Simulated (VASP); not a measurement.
# SnGe2N2 (P-3m1) in VASP: relaxation of cell and atoms with PBE

Aim: the relaxation of cell and atoms of SnGe2N2 with PBE.

Program: VASP 6.6.1. These are calculated values, not measurements. Logs are shortened: lines on timing, memory, paths and dates and some standing lists are left out, and cuts for length are marked.

### 1 The cell of the first run

It takes space group P-3m1 (No. 164, trigonal). The conventional cell has a = 3.450 Å, b = 3.450 Å, c = 8.050 Å, α = 90.00°, β = 90.00°, γ = 120.00°. Within 3.6 Å of Sn (site symmetry -3m) lie 6 N at 2.75 Å and 6 Sn at 3.45 Å and 6 Ge at 3.58 Å. Within 3.0 Å of Ge (site symmetry 3m) lie 3 N at 2.27 Å and 3 Ge at 2.89 Å. N (site symmetry 3m) has 3 Ge at 2.27 Å and 3 Sn at 2.75 Å within 3.0 Å.

### 2 Relaxation of cell and atoms, PBE

INCAR reads:

```
SYSTEM = SnGe2N2
ALGO = Normal ; EDIFF = 1E-7
EDIFFG = -0.08 ; ENCUT = 600
GGA = PE ; GGA_COMPAT = .False.
IBRION = 2 ; ISIF = 3
ISMEAR = 0 ; LASPH = .True.
LCHARG = .False. ; LREAL = .False.
LWAVE = .False. ; NELM = 120
NELMIN = 4 ; NSW = 36
PREC = Accurate ; SIGMA = 0.15
```

KPOINTS reads:

```
k-points
0
Gamma
  4 4 2
  0 0 0
```

POSCAR reads:

```
SnGe2N2
1.0
    3.4500000000      0.0000000000      0.0000000000
   -1.7250000000      2.9877876400      0.0000000000
    0.0000000000      0.0000000000      8.0500000000
Sn Ge N
1 2 2
Direct
    0.0000000000      0.0000000000      0.0000000000
    0.6666666700      0.3333333300      0.3700000000
    0.3333333300      0.6666666700      0.6300000000
    0.3333333300      0.6666666700      0.2350000000
    0.6666666700      0.3333333300      0.7650000000
```

Potentials or basis: VASP PAW PBE potentials, release 64 (Sn_d, Ge_d, N).

The run is started by

```sh
$ cat potpaw_PBE.64/Sn_d/POTCAR potpaw_PBE.64/Ge_d/POTCAR potpaw_PBE.64/N/POTCAR > POTCAR
$ mpirun -np 1 vasp_std > vasp.out
```

OUTCAR:

```text
SYSTEM = SnGe2N2
   EDIFF = 1E-7
   EDIFFG = -0.08
   ENCUT = 600
   GGA = PE
   IBRION = 2
   ISIF = 3
   ISMEAR = 0
   LASPH = .True.
   LREAL = .False.
   NELM = 120
   NELMIN = 4
   NSW = 36
   PREC = Accurate

 ion  position               nearest neighbor table
   1  0.000  0.000  0.000-   4 2.75   5 2.75   4 2.75   5 2.75   5 2.75   4 2.75
   2  0.667  0.333  0.370-   4 2.27   4 2.27   4 2.27   3 2.89   3 2.89   3 2.89
   3  0.333  0.667  0.630-   5 2.27   5 2.27   5 2.27   2 2.89   2 2.89   2 2.89
   4  0.333  0.667  0.235-   2 2.27   2 2.27   2 2.27   1 2.75   1 2.75   1 2.75
   5  0.667  0.333  0.765-   3 2.27   3 2.27   3 2.27   1 2.75   1 2.75   1 2.75

  LATTYP: Found a hexagonal cell.
 ALAT       =     3.4500000000
 C/A-ratio  =     2.3333333333

  Lattice vectors:

 A1 = (   3.4500000000,   0.0000000000,   0.0000000000)
 A2 = (  -1.7250000000,   2.9877876400,   0.0000000000)
 A3 = (   0.0000000000,   0.0000000000,   8.0500000000)

Analysis of symmetry for initial positions (statically):
=====================================================================
 Subroutine PRICEL returns:
 Original cell was already a primitive cell.

 Routine SETGRP: Setting up the symmetry group for a
 hexagonal supercell.

 Subroutine GETGRP returns: Found 12 space group operations
 (whereof 12 operations were pure point group operations)
 out of a pool of 24 trial point group operations.

The static configuration has the point symmetry D_3d.

Analysis of symmetry for dynamics (positions and initial velocities):
=====================================================================
 Subroutine PRICEL returns:
 Original cell was already a primitive cell.

 Routine SETGRP: Setting up the symmetry group for a
 hexagonal supercell.

 Subroutine GETGRP returns: Found 12 space group operations
 (whereof 12 operations were pure point group operations)
 out of a pool of 24 trial point group operations.

The dynamic configuration has the point symmetry D_3d.

 Subroutine INISYM returns: Found 12 space group operations
 (whereof 12 operations are pure point group operations),
 and found     1 'primitive' translations

----------------------------------------------------------------------------------------

                                     Primitive cell
[... 79 lines left out ...]
   NELM   =    120;   NELMIN=  4; NELMDL= -5     # of ELM steps
   EDIFF  = 0.1E-06   stopping-criterion for ELM
   LREAL  =      F    real-space projection
   EDIFFG = -.8E-01   stopping-criterion for IOM
   NSW    =     36    number of steps for IOM
   IBRION =      2    ionic relax: 0-MD 1-quasi-New 2-CG
   NFREE  =      1    steps in history (QN), initial steepest desc. (CG)
   ISIF   =      3    stress and relaxation
   ISYM   =      2    0-nonsym 1-usesym 2-fastsym
   POTIM  = 0.5000    time-step for ionic-motion
   TEBEG  =    0.0;   TEEND  =   0.0 temperature during run
   PSTRESS=    0.0 pullay stress
   NELECT =      52.0000    total number of electrons
   NUPDOWN=      -1.0000    fix difference up-down
   EMIN   =  10.00;   EMAX   =-10.00  energy-range for DOS
   EFERMI =   0.00;   METHOD = LEGACY
   ISMEAR =     0;   SIGMA  =   0.15  broadening in eV -4-tet -1-fermi 0-gaus
   EFERMI_NEDOS =   21; number of points for ismear=-14 and -15
   IALGO  =     38    algorithm
   IMIX   =      4    mixing-type and parameters
     AMIX     =   0.40;   BMIX     =  1.00
     AMIX_MAG =   1.60;   BMIX_MAG =  1.00
  volume/ion in A,a.u.               =      16.60       111.99
  Fermi-wavevector in a.u.,A,eV,Ry     =   1.400945  2.647402 26.703427  1.962647
  Thomas-Fermi vector in A             =   2.523855
   LORBIT       =      0    0 simple, 1 ext, 2 COOP (PROOUT), +10 PAW based schemes
   GGA     = PE    functional components
   LHFCALC =     F    Hartree Fock is set to
   AEXX    =    0.0000 exact exchange contribution
   IVDW    =     0    specifies the selected vdW correction
   LEPSILON=     F    determine dielectric tensor
   LRPA    =     F    only Hartree local field effects (RPA)
 conjugate gradient relaxation of ions
 non-spin polarized calculation
 Gauss-broadening in eV      SIGMA  =   0.15
  energy-cutoff  :      600.00
  volume of cell :       82.98
 maximum number of plane-waves:      2786
 NGX is ok and might be reduce to    28

--------------------------------------- Ionic step        1  -------------------------------------------

 number of electron      52.0000022 magnetization

 Free energy of the ion-electron system (eV)
  ---------------------------------------------------
  ext. energy  EPLUGINS =         0.00000000
  ---------------------------------------------------
  free energy    TOTEN  =       -26.23445723 eV

  energy without entropy =      -26.20788119  energy(sigma->0) =      -26.22116921

------------------------ aborting loop because EDIFF is reached ----------------------------------------

  FORCE on cell =-STRESS in cart. coord.  units (eV):
  Direction    XX          YY          ZZ          XY          YZ          ZX
  --------------------------------------------------------------------------------------
  -------------------------------------------------------------------------------------
  Total       -5.5027297     -5.5027297     -2.2020933      0.0000000      0.0000000      0.0000000
  in kB     -106.2488064   -106.2488062    -42.5188582      0.0000000      0.0000000      0.0000000
  external PRESSURE =     -85.0054902 kB  Pullay stress =       0.0000000 kB
[... 98 lines left out ...]
  FREE ENERGIE OF THE ION-ELECTRON SYSTEM (eV)
  ---------------------------------------------------
  free  energy   TOTEN  =       -26.7676317220 eV

  energy  without entropy=      -26.7541495036  energy(sigma->0) =      -26.76089061

[... ionic steps 4 to 14 ...]

--------------------------------------- Ionic step       15  -------------------------------------------

 number of electron      51.9999982 magnetization

------------------------ aborting loop because EDIFF is reached ----------------------------------------
[... 73 lines left out ...]
--------------------------------------- Ionic step       17  -------------------------------------------

 number of electron      51.9999992 magnetization

 Free energy of the ion-electron system (eV)
  ---------------------------------------------------
  ext. energy  EPLUGINS =         0.00000000
  ---------------------------------------------------
  free energy    TOTEN  =       -27.47700466 eV

  energy without entropy =      -27.44841289  energy(sigma->0) =      -27.46270877

 E-fermi :   7.1285     XC(G=0): -11.1372

 val. band max:        7.0605511048   @ k =   0.2500   0.2500   0.0000
 cond. band min:       7.1477027217   @ k =   0.2500   0.2500   0.5000
 fundamental gap:      0.0871516169
 Fermi energy:         7.1284662668

 k-point     1 :       0.0000    0.0000    0.0000
  band No.  band energies     occupation
      1     -17.6209      2.00000
      2     -17.6209      2.00000
      3     -17.6161      2.00000
      4     -17.6161      2.00000
      5     -17.5902      2.00000
      6     -17.5896      2.00000
[... 293 lines left out ...]
  FREE ENERGIE OF THE ION-ELECTRON SYSTEM (eV)
  ---------------------------------------------------
  free  energy   TOTEN  =       -27.4770046575 eV

  energy  without entropy=      -27.4484128917  energy(sigma->0) =      -27.46270877

 reached required accuracy - stopping structural energy minimisation
```

CONTCAR:

```text
SnGe2N2
   1.00000000000000
     3.1046664046356427   -0.0000000000000000    0.0000000000000000
    -1.5523332023178213    2.6887199745699530    0.0000000000000000
    -0.0000000000000000   -0.0000000000000000    9.2355108495092129
  Sn              Ge              N
     1     2     2
Direct
     0.0000000000000000    0.0000000000000000    0.0000000000000000
     0.6666666699999979    0.3333333300000021    0.3526075402858147
     0.3333333300000021    0.6666666699999979    0.6473924597141856
     0.3333333300000021    0.6666666699999979    0.2583138680961039
     0.6666666699999979    0.3333333300000021    0.7416861319038962

  0.00000000E+00  0.00000000E+00  0.00000000E+00
  0.00000000E+00  0.00000000E+00  0.00000000E+00
  0.00000000E+00  0.00000000E+00  0.00000000E+00
  0.00000000E+00  0.00000000E+00  0.00000000E+00
  0.00000000E+00  0.00000000E+00  0.00000000E+00
```

It took 7.9 min on 1 thread of Intel Xeon 8481C, shared host; peak memory 0.25 GiB.

Results:

| Item | Value |
| --- | --- |
| Free energy | -27.4770 eV |
| Relaxed volume | 15.42 Å³/atom |
| Relaxed cell | a = 3.105 Å, b = 3.105 Å, c = 9.236 Å, α = 90.00°, β = 90.00°, γ = 120.00° |
| Space group after relaxing (to 0.1 Å) | P-3m1 (No. 164) |
| Energy gained by relaxing | 248.5 meV/atom |
| Ionic steps | 17 |
| Pressure after relaxing | 0.1 GPa |
| Largest force after relaxing | 0.064 eV/Å |
| Band gap on the k mesh | zero (bands 26 and 27 overlap by 1.94 eV) |

Forces in eV/Å, atoms in the order of the input:
```
Sn   0.000  0.000  0.000
Ge   0.000  0.000  0.030
Ge   0.000  0.000 -0.030
N    0.000  0.000 -0.064
N    0.000  0.000  0.064
```

Stress tensor (GPa, compression positive):
```
-0.07  0.00  0.00
 0.00 -0.07  0.00
 0.00  0.00  0.41
```

The path:
| step | energy change (eV) | largest force (eV/Å) | pressure (GPa) | volume (Å³) |
| --- | --- | --- | --- | --- |
| 1 | 0.0000 | 1.8604 | -8.50 | 82.98 |
| 2 | -0.5329 | 0.5099 | 3.95 | 72.82 |
| 3 | -0.5332 | 0.5419 | 3.65 | 72.99 |
| 4 | -0.7653 | 0.2028 | 3.08 | 73.38 |
| 5 | -0.9301 | 0.7597 | 3.39 | 73.63 |
| 6 | -0.6778 | 0.2764 | 10.13 | 73.26 |
| 7 | -0.9445 | 0.7423 | 5.20 | 73.64 |
| 8 | -1.0204 | 0.8251 | -3.40 | 81.37 |
| 9 | -1.0427 | 0.7828 | -1.01 | 78.71 |
| 10 | -1.0983 | 0.4384 | -0.15 | 79.30 |
| 11 | -1.0991 | 0.5261 | -0.02 | 79.38 |
| 12 | -1.1389 | 0.4368 | -0.37 | 79.65 |
| 13 | -1.1762 | 0.3220 | -0.53 | 80.14 |
| 14 | -1.2200 | 0.2305 | -0.82 | 79.19 |
| 15 | -1.2375 | 0.0956 | -0.95 | 78.16 |
| 16 | -1.2258 | 0.1142 | 2.18 | 75.22 |
| 17 | -1.2425 | 0.0642 | 0.09 | 77.09 |

Final structure:
```
Sn Ge N
1.0
     3.10467    0.00000    0.00000
    -1.55233    2.68872    0.00000
     0.00000    0.00000    9.23551
Sn Ge N
1 2 2
Direct
  0.00000 0.00000 0.00000
  0.66667 0.33333 0.35261
  0.33333 0.66667 0.64739
  0.33333 0.66667 0.25831
  0.66667 0.33333 0.74169
```

Levels at points of the mesh, in eV from the Fermi level:
| k point | band 23 | band 24 | band 25 | band 26 | band 27 | band 28 | band 29 | band 30 |
| --- | --- | --- | --- | --- | --- | --- | --- | --- |
| (0.00, 0.00, 0.00) | -2.08 | -2.08 | -1.29 | -0.64 | 2.46 | 3.37 | 5.27 | 7.07 |
| (0.50, 0.00, 0.00) | -3.49 | -3.23 | -2.73 | -1.25 | -0.89 | 1.87 | 3.02 | 3.52 |
| (0.00, 0.00, 0.50) | -2.11 | -2.07 | -2.07 | 0.75 | 1.80 | 3.70 | 5.20 | 6.96 |
| (0.50, 0.00, 0.50) | -3.60 | -3.52 | -2.47 | -0.92 | -0.53 | 1.52 | 2.83 | 3.97 |

Caveat: the k points lie up to 0.58 Å⁻¹ apart in the final cell, too coarse for converged energies and pressures of a metal; spin-orbit coupling is left out, which moves the levels of the heavy elements; the relaxation stopped at a loose force limit of 0.08 eV/Å, so its end isn't a converged minimum.

The gap in the log of VASP goes by the Fermi energy; the results here count the filled bands.